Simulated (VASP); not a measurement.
Runs of VASP 6.6.1 on W. The structure is that of space group Im-3m (No. 229), or close to it. The cells are those of the table. 

```tsv
task	level	cell	cutoff (eV)	gap on the mesh (eV)	pressure (GPa)	relaxed volume (Å³/atom)
relaxation of cell and atoms	PBE	relaxed from a = 2.741 Å, angles 109.5°, 1 atom	500	none	0.0	(a)
single point	PBEsol	a = 2.731 Å, angles 109.5°, 1 atom	500	none	0.6	-
single point	PBE	a = 2.756 Å, angles 109.5°, 1 atom	500	none	0.5	-
relaxation of cell and atoms	PBEsol	relaxed from a = 2.741 Å, angles 109.5°, 1 atom	500	none	0.0	15.71
relaxation of cell and atoms	r2SCAN+rVV10	relaxed from a = 2.741 Å, angles 109.5°, 1 atom	550	none	0.0	(b)
```

Alike in all rows: potentials or basis VASP PAW PBE potentials, release 64 (W_sv); no spin polarisation; k mesh 13 × 13 × 13; smearing fermi-dirac 0.05 eV.

Estimate the missing entries.

(a) 16.15; (b) 15.87.

Caveats: spin-orbit coupling is left out, which moves the levels of the heavy elements; the PAW data sets were made with another functional, which shifts forces and pressure a little (at least some runs).

A k mesh can miss the band edges, and the runs leave out spin-orbit coupling on W.

A gap of «none» marks levels without a gap at the run's occupations.

Run times: 5 timed runs behind this took 9.3 s to 3.5 min of wall time each (median 22 s), on one MPI rank of Intel Xeon (Emerald Rapids) or Intel Xeon 8481C. Of these: PBE single point, 9.3 s; PBEsol single point, 12 s; PBEsol cell relaxation, 22 s; PBE cell relaxation, 37 s. The times give a sense of scale, and aren't a controlled comparison. The hosts were shared with other jobs.
